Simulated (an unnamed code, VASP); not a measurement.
LaZr: VASP beside the unnamed code

The input INCAR:

```
  PREC = Accurate
  ENCUT = 500
  EDIFF = 1E-7
  ISMEAR = 1
  SIGMA = 0.0111
  LREAL = False
  LASPH = True
  NELM = 200
  ALGO = Normal
  ISIF = 3
  LWAVE = False
  LCHARG = False
  GGA = PE
  IBRION = 2
  NSW = 60
  EDIFFG = -0.01
  GGA_COMPAT = False
  NELMIN = 4
  LMAXMIX = 6
```

File KPOINTS:

```
Automatic mesh
0
Gamma
  5 5 5
```

Contents of POSCAR:

```
LaZr
1.0
    3.6332400000      0.0000000000      0.0000000000
    0.0000000000      3.6332400000      0.0000000000
    0.0000000000      0.0000000000      3.7397670000
La Zr
1 1
Direct
    0.5000000000      0.5000000000      0.5000000000
    0.0000000000      0.0000000000      0.0000000000
```

Input for the unnamed code:

```yaml
crystal:
  lattice:
    - [3.63324, 0.0, 0.0]
    - [0.0, 3.63324, 0.0]
    - [0.0, 0.0, 3.739767]
  atoms:
    - { symbol: La, position: [0.5, 0.5, 0.5] }
    - { symbol: Zr, position: [0.0, 0.0, 0.0] }
  symmetry: { tolerance: 0.0003 }
kpoints:
  mp_grid: { grid: [5, 5, 5], shift: [0, 0, 0] }
magnetization:
  spin_polarized: false
scf:
  occupations: { method: methfessel_paxton, width: 0.0111 }
hamiltonian:
  pseudopotentials: { kind: paw }
  xc: pbe
basis:
  ecutwfc: 420
output:
  forces: true
  stress: true
  eigenvalues: true
relax:
  max_steps: 40
  cell: {}
accuracy: high
```

Alike in both runs: task relaxation of cell and atoms; functional PBE; k mesh 5 × 5 × 5; occupations methfessel-paxton of order 1, width 0.0111 eV; no spin polarisation.

```csv
,VASP,unnamed code
version,VASP 6.6.1,unnamed code
potentials or method,"VASP PAW PBE potentials, release 64 (La, Zr_sv)",PAW plane waves
plane-wave cutoff (eV),500,420
valence electrons in the cell,23,23
```

VASP gave:

| Item | Value |
| --- | --- |
| gap on the k mesh at the Fermi level, each at its own relaxed structure (eV) | none |
| relaxed volume (Å³/atom) | 28.59 |
| relaxed length of the cell vector where the two differ most in proportion (Å) | 4.060 |

Task: Which values does the unnamed code return?

Result: gap on the k mesh at the Fermi level, each at its own relaxed structure (eV): none; relaxed volume (Å³/atom): 28.56; relaxed length of the cell vector where the two differ most in proportion (Å): 4.852.

A gap of «none» marks a metal or a gap that the smearing closes. One of these differences is far larger than is usual between the two programs; its cause wasn't traced.

Neither program's run includes spin-orbit coupling. Noted on VASP's run: the volume moved by over 15 %.

How long it took:

|  | VASP | unnamed code |
| --- | --- | --- |
| wall time | not given | 26 s |
| run on | 1 core | 1 thread |
| processor | Intel Xeon 8481C | Intel Xeon Platinum 8488C (Sapphire Rapids) |
| launch command | `mpirun -np 1 vasp_std > vasp.out` | `dft run input.yaml --threads 1 --pin off --max-ram 2560MiB --backend cpu --events-out ev --progress --plain --runs-dir out` |

Each run was timed once on a host shared with other jobs, which can slow it. The unnamed code's time covers its whole relaxation, of 17 steps. The unnamed code was a development build.
